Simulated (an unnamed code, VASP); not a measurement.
# Two plane-wave programs on PbO

POSCAR

```
PbO
1.0
    3.9875573859      0.0000000000      0.0000000000
    0.0000000000      3.9875573859      0.0398755739
    0.0000000000      0.0534559613      5.3455961269
Pb O
2 2
Direct
    0.5000000000      0.0000000000      0.2222475185
    0.0000000000      0.5000000000      0.7777524815
    0.0000000000      0.0000000000      0.0000000000
    0.5000000000      0.5000000000      0.0000000000
```

File INCAR.step1:

```
PREC = Accurate
ENCUT = 520
ISMEAR = 0
SIGMA = 0.05
LREAL = False
LASPH = True
NELM = 100
NBANDS = 28
GGA = PE
ALGO = Normal
EDIFF = 1E-4
LWAVE = True
LCHARG = False
```

Contents of INCAR.step2:

```
PREC = Accurate
ENCUT = 520
EDIFF = 1E-6
ISMEAR = 0
SIGMA = 0.05
LREAL = False
LASPH = True
NELM = 100
ALGO = Normal
ISIF = 2
LWAVE = False
LCHARG = False
METAGGA = R2SCAN
LMIXTAU = True
NBANDS = 28
ISTART = 1
```

Contents of KPOINTS:

```
Automatic mesh
0
Gamma
  6 6 4
```

Input for the unnamed code:

```yaml
crystal:
  lattice:
    - [3.9875573859, 0.0, 0.0]
    - [0.0, 3.9875573859, 0.0398755739]
    - [0.0, 0.0534559613, 5.3455961269]
  atoms:
    - { symbol: Pb, position: [0.5, 0.0, 0.2222475185] }
    - { symbol: Pb, position: [0.0, 0.5, 0.7777524815] }
    - { symbol: O, position: [0.0, 0.0, 0.0] }
    - { symbol: O, position: [0.5, 0.5, 0.0] }
basis:
  ecutwfc: 500
  ecutrho_ratio: 4
kpoints:
  mp_grid: { grid: [6, 6, 4] }
hamiltonian:
  xc: r2scan
scf:
  occupations: { method: gaussian, width: 0.05 }
output:
  forces: true
  stress: true
  eigenvalues: true
```

Change from the starting cell: strain e4 = +0.02, atoms carried along.

Alike in both runs: task single point; functional r2SCAN; k mesh 6 × 6 × 4; occupations gaussian, width 0.05 eV; no spin polarisation.

```csv
,VASP,unnamed code
version,VASP 6.6.1,unnamed code
potentials or method,"VASP PAW PBE potentials, release 64 (Pb_d, O)","scalar-relativistic, plane waves, PAW"
plane-wave cutoff (eV),520,500
valence electrons in the cell,40,40
```

|  | VASP | unnamed code | unnamed code less VASP |
| --- | --- | --- | --- |
| gap on the k mesh at the Fermi level (eV) | 1.85 | 1.85 | +0.001 |
| least direct gap on the mesh (eV) | 2.49 | 2.52 | +0.026 |
| pressure (GPa) | 0.5 | 0.0 | -0.46 |
| traceless stress, the component that is largest in VASP (GPa) | -0.77 | -0.74 | +0.025 |
| rms of the force components (eV/Å) | 0.076 | 0.056 | -0.0202 |

VASP's potentials were made for PBE, not for r2SCAN. Atom by atom the forces differ by 0.045 eV/Å (rms over components).

Spin-orbit coupling is off throughout.

How long it took:

|  | unnamed code | VASP |
| --- | --- | --- |
| wall time | 3.4 s | not given |
| run on | 4 threads | 1 core |
| processor | Arm Neoverse V2 | Intel Xeon 8259CL |
| launch command | `dft run input.yaml --threads 4 --pin off --max-ram 7168MiB --backend cpu --events-out ev --progress --plain --runs-dir out` | `mpirun -np 1 vasp_std > vasp.out` |

Each run was timed once on a host shared with other jobs, which can slow it. A time includes anything else that the run computed. The unnamed code was a development build.
